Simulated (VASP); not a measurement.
A run of VASP 6.6.1:

File INCAR:

```
SYSTEM = SiW12
PREC = Accurate ; ENCUT = 520
EDIFF = 1E-6 ; ISMEAR = 0
SIGMA = 0.1 ; LREAL = .False.
LASPH = .True. ; NELM = 60
ALGO = Fast ; ISIF = 2
LWAVE = .False. ; LCHARG = .True.
LDIPOL = .True. ; IDIPOL = 3
DIPOL = 0.5 0.5 0.301 ; GGA = PE
IVDW = 12 ; LELF = .True.
LVHAR = .True. ; LVACPOTAV = .True.
NBANDS = 98
```

The input KPOINTS:

```
regular mesh
0
Gamma
  5 5 1
  0 0 0
```

The input POSCAR:

```
SiW12
1.0
    5.6644156868      0.0000000000      0.0000000000
    0.0000000000      5.6644156868      0.0000000000
    0.0000000000      0.0000000000     21.1500668291
W Si
12 1
Direct
    0.2500000000      0.2500000000      0.1891246979
    0.2500000000      0.7500000000      0.1891246979
    0.7500000000      0.2500000000      0.1891246979
    0.7500000000      0.7500000000      0.1891246979
    0.0000000000      0.0000000000      0.2848852803
    0.0000000000      0.5000000000      0.2848852803
    0.5000000000      0.0000000000      0.2848852803
    0.5000000000      0.5000000000      0.2848852803
    0.2500000000      0.2500000000      0.3806166143
    0.2500000000      0.7500000000      0.3806166143
    0.7500000000      0.2500000000      0.3806166143
    0.7500000000      0.7500000000      0.3806166143
    0.3333333333      0.4166666667      0.4988195505
```

Potentials or basis: VASP PAW PBE potentials, release 64 (W_sv, Si).

The run is started by

```sh
$ cat potpaw_PBE.64/W_sv/POTCAR potpaw_PBE.64/Si/POTCAR > POTCAR
$ mpirun -np 1 vasp_std > vasp.out
```

Hardware: 1 thread of AMD EPYC 9755 128-Core Processor, with other jobs on the host.

How long does it take, and how much memory?

Run time: 61 min on 1 thread of AMD EPYC 9755 128-Core Processor, on a shared host, peak memory 0.91 GiB. Counts: scf iterations 32, k points 13.
